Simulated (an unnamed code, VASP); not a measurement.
## One calculation of CaSi3N2, two programs

Contents of INCAR:

```
  PREC = Accurate
  ENCUT = 600
  EDIFF = 1E-6
  ISMEAR = 0
  SIGMA = 0.1
  LREAL = F
  LASPH = T
  NELM = 120
  ALGO = Normal
  ISIF = 2
  LWAVE = F
  LCHARG = F
  GGA = PE
  NBANDS = 25
  GGA_COMPAT = F
```

File KPOINTS:

```
regular mesh
0
Gamma
  4 4 4
```

POSCAR

```
CaSi3N2
1.0
    4.1629133400      0.0000000000      0.0000000000
    0.0000000000      4.1629133400      0.0000000000
    0.0000000000      0.0000000000      5.9282984600
Ca Si N
1 3 2
Direct
    0.0000000000      0.0000000000      0.5000000000
    0.5000000000      0.5000000000      0.0000000000
    0.0000000000      0.0000000000      0.0000000000
    0.5000000000      0.5000000000      0.5000000000
    0.0000000000      0.5000000000      0.2679100000
    0.5000000000      0.0000000000      0.7320900000
```

Input for the unnamed code:

```yaml
crystal:
  lattice:
    - [4.16291334, 0.0, 0.0]
    - [0.0, 4.16291334, 0.0]
    - [0.0, 0.0, 5.92829846]
  atoms:
    - { symbol: Ca, position: [0.0, 0.0, 0.5] }
    - { symbol: Si, position: [0.5, 0.5, 0.0] }
    - { symbol: Si, position: [0.0, 0.0, 0.0] }
    - { symbol: Si, position: [0.5, 0.5, 0.5] }
    - { symbol: "N", position: [0.0, 0.5, 0.26791] }
    - { symbol: "N", position: [0.5, 0.0, 0.73209] }
basis:
  ecutwfc: 420
kpoints:
  mp_grid: { grid: [4, 4, 4] }
hamiltonian:
  xc: pbe
scf:
  occupations: { method: gaussian, width: 0.1 }
  lower_state_search: "off"
output:
  forces: true
  stress: true
  eigenvalues: true
```

Change from the starting cell: species swapped into the Li3MnAs2 type (P-4m2, No. 115).

Alike in both runs: task single point; functional PBE; k mesh 4 × 4 × 4; occupations gaussian, width 0.1 eV; no spin polarisation.

```csv
,VASP,unnamed code
version,VASP 6.6.1,unnamed code
potentials or method,"VASP PAW PBE potentials, release 64 (Ca_sv, Si, N)","scalar-relativistic, plane waves, PAW"
plane-wave cutoff (eV),600,420
valence electrons in the cell,32,32
```

```csv
,VASP,unnamed code,unnamed code less VASP
gap on the k mesh at the Fermi level (eV),none,none,-
pressure (GPa),-6.8,-6.8,-0.05
"traceless stress, the component that is largest in VASP (GPa)",-0.06,-0.05,+0.013
rms of the force components (eV/Å),0.329,0.336,+0.0066
```

Atom by atom the forces differ by 0.007 eV/Å (rms over components). A gap of «none» marks a metal or a gap that the smearing closes.

The k mesh is coarse, so the values compare programs but aren't converged.

Cost of the runs:

|  | unnamed code | VASP |
| --- | --- | --- |
| wall time | 3.6 s | not given |
| run on | 1 thread | 1 core |
| processor | Intel Xeon at 2.7 GHz | Intel Xeon 6975P-C (Granite Rapids) |
| launch command | `dft run input.yaml --threads 1 --pin off --max-ram 2560MiB --backend cpu --events-out ev --progress --plain --runs-dir out` | `mpirun -np 1 vasp_std > vasp.out` |

Each run was timed once on a host shared with other jobs, which can slow it. A time includes anything else that the run computed. The unnamed code was a development build. These times show the scale of the cost.
